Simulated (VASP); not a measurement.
## Si11RuO24 (a cell with a defect): single point with PBE

Si11RuO24 (a cell with a defect):

```
Si O Ru
1.0
    -2.51041    4.34816    5.50927
     5.02082    0.00000    5.50927
     5.02082    8.69631    0.00000
Si O Ru
11 24 1
Direct
  0.40193 0.92619 0.03868
  0.92162 0.42201 0.27361
  0.99834 0.99730 0.25911
  0.50171 0.50169 0.00949
  0.07830 0.57483 0.45330
  0.59202 0.07547 0.20399
  0.38757 0.96028 0.53820
  0.90054 0.43120 0.78680
  0.00269 0.00299 0.77026
  0.10830 0.57057 0.94223
  0.61892 0.03887 0.70912
  0.06565 0.47732 0.33598
  0.55188 0.97015 0.10309
  0.06418 0.80716 0.38839
  0.57188 0.30934 0.13355
  0.17607 0.02391 0.11165
  0.69351 0.53204 0.35104
  0.30220 0.46188 0.47838
  0.81186 0.97071 0.22501
  0.42633 0.69092 0.07670
  0.93816 0.18922 0.32261
  0.43134 0.04619 0.36358
  0.95050 0.51784 0.10034
  0.06987 0.48175 0.82846
  0.56669 0.95985 0.59725
  0.08808 0.80757 0.88598
  0.63171 0.27259 0.62703
  0.17514 0.06695 0.62327
  0.68335 0.53955 0.86529
  0.33013 0.46819 0.95954
  0.83876 0.94151 0.72900
  0.36623 0.72993 0.57932
  0.91346 0.19516 0.83570
  0.45023 0.02300 0.86148
  0.92263 0.52022 0.60975
  0.50192 0.50236 0.52293
```

```
Program                : VASP 6.6.1
Task                   : single point
Functional             : PBE
Potentials or basis    : VASP PAW PBE potentials, release 64 (Si, O, Ru_pv)
Cutoff                 : 520 eV
k mesh                 : 1 × 1 × 1, shifted
Occupations            : gaussian, width 0.01 eV
Spin                   : collinear spin, ferromagnetic start
Fixed moment           : 3 μB
Dipole correction      : no
Charge                 : 1
Further INCAR settings : LREAL = Auto; ALGO = Normal; EDIFF = 1e-06; NBANDS = 129; NELECT = 201.0
```

| Property | Result |
| --- | --- |
| Largest force | 0.050 eV/Å |
| Net moment | 3.00 μB per cell |
| Site moments | Si +0.00, +0.01, -0.00 (each value once); O +0.01, +0.00, +0.18, +0.20 (each value once); Ru +1.83 μB |
| Valence electrons inside the program's atomic spheres | Si 1.60, 1.62, 1.61, 1.59 (each value once); O 5.23, 5.24, 5.06, 5.07, 5.22, 5.08 (each value once); Ru 12.49 |

Forces in eV/Å, atoms in the order of the input:
```
Si   0.008 -0.016  0.008
Si   0.003 -0.002  0.006
Si   0.009  0.018 -0.003
Si   0.006  0.018  0.002
Si  -0.012 -0.002 -0.003
Si  -0.009  0.005 -0.011
Si  -0.003 -0.017  0.012
Si   0.000 -0.020  0.006
Si   0.005  0.010  0.000
Si  -0.011 -0.005 -0.002
Si  -0.021 -0.015 -0.011
O    0.010 -0.005 -0.009
O    0.017 -0.013 -0.004
O   -0.003 -0.017  0.006
O   -0.006 -0.010 -0.002
O    0.000  0.010 -0.003
O   -0.004 -0.010  0.013
O   -0.003 -0.011 -0.017
O    0.010  0.001  0.005
O   -0.002 -0.014  0.001
O   -0.011 -0.009 -0.002
O   -0.021 -0.002  0.017
O   -0.017 -0.002  0.015
O    0.008 -0.001 -0.005
O    0.010 -0.003 -0.014
O   -0.008  0.001 -0.007
O    0.003 -0.003  0.006
O    0.013  0.011 -0.019
O    0.004  0.007  0.000
O    0.010  0.009  0.008
O    0.002  0.013  0.009
O   -0.011  0.003 -0.009
O    0.004 -0.004  0.005
O   -0.006  0.016 -0.002
O    0.003  0.015 -0.003
Ru   0.024  0.043  0.008
```

Run time: 7.6 min on 1 thread of Oxide Virtual Turin-like Processor, with other jobs on the host, peak memory 0.72 GiB.

Caveat: the k points lie up to 0.92 Å⁻¹ apart, too coarse for converged energies, forces and pressures; the cell carries a net charge on a neutralising background, which shifts energy and pressure; the total moment is fixed, so each spin has its own Fermi level and the state may be an excited one.
